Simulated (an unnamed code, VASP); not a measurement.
**SiO: VASP beside the unnamed code**

INCAR

```
SYSTEM = SiO
PREC = Accurate
ENCUT = 520
EDIFF = 1E-6
ISMEAR = 0
SIGMA = 0.05
LREAL = .False.
LASPH = .True.
NELM = 120
ALGO = Normal
ISIF = 2
LWAVE = .False.
LCHARG = .False.
LDIPOL = .True.
IDIPOL = 3
DIPOL = 0.5 0.5 0.402
GGA = PE
IVDW = 12
NBANDS = 30
GGA_COMPAT = .False.
NELMDL = -8
```

Contents of KPOINTS:

```
regular mesh
0
Gamma
  6 10 1
  0 0 0
```

POSCAR

```
SiO
1.0
    4.4348218690      0.0000000000      0.0000000000
    0.0000000000      2.6747403133      0.0000000000
    0.0000000000      0.0000000000     21.7143829628
Si O
4 4
Direct
    0.1679831653      0.2500000000      0.3042771923
    0.6679831653      0.7500000000      0.2072359140
    0.9179831653      1.2500000000      0.5970412784
    0.4179831653      0.7500000000      0.5000000000
    0.3920168347      0.7500000000      0.2699174903
   -0.1079831653      0.2500000000      0.2415956160
    0.6939494959      0.7500000000      0.5626815763
    1.1939494959      1.2500000000      0.5343597020
```

Input for the unnamed code:

```yaml
crystal:
  lattice:
    - [4.434821869, 0.0, 0.0]
    - [0.0, 2.6747403133, 0.0]
    - [0.0, 0.0, 21.7143829628]
  atoms:
    - { symbol: Si, position: [0.1679831653, 0.25, 0.3042771923] }
    - { symbol: Si, position: [0.6679831653, 0.75, 0.207235914] }
    - { symbol: O, position: [0.3920168347, 0.75, 0.2699174903] }
    - { symbol: O, position: [-0.1079831653, 0.25, 0.241595616] }
    - { symbol: Si, position: [0.9179831653, 1.25, 0.5970412784] }
    - { symbol: Si, position: [0.4179831653, 0.75, 0.5] }
    - { symbol: O, position: [0.6939494959, 0.75, 0.5626815763] }
    - { symbol: O, position: [1.1939494959, 1.25, 0.534359702] }
basis:
  ecutwfc: 420
kpoints:
  mp_grid: { grid: [6, 10, 1] }
hamiltonian:
  xc: pbe
  pseudopotentials: { kind: paw, paw: { folder: soft_1 } }
  dispersion: d3bj
scf:
  occupations: { method: gaussian, width: 0.05 }
output:
  forces: true
  eigenvalues: true
efield:
  axis: 3
  dipole_correction: true
  ramp_width: 0.04
```

Alike in both runs: task single point; functional PBE; dispersion D3(BJ); k mesh 6 × 10 × 1; occupations gaussian, width 0.05 eV; no spin polarisation.

```csv
,VASP,unnamed code
version,VASP 6.6.1,unnamed code
potentials or method,"VASP PAW PBE potentials, release 64 (Si, O), cutoff 520 eV","scalar-relativistic, plane waves, PAW"
valence electrons in the cell,40,40
```

|  | VASP | unnamed code | unnamed code less VASP |
| --- | --- | --- | --- |
| gap on the k mesh at the Fermi level (eV) | 1.44 | 1.42 | -0.016 |
| least direct gap on the mesh (eV) | 1.44 | 1.42 | -0.016 |
| rms of the force components (eV/Å) | 0.021 | 0.021 | -0.0004 |

Time and hardware:

- unnamed code: 19 s of wall time on 1 thread of an Arm Neoverse V2, started by `dft run input.yaml --threads 1 --pin off --max-ram 3072MiB --backend cpu --events-out ev --progress --plain --runs-dir out`.

Each time is that of a single run on a shared host, so it is rough. A run may also have computed things that aren't shown. The unnamed code was a development build.
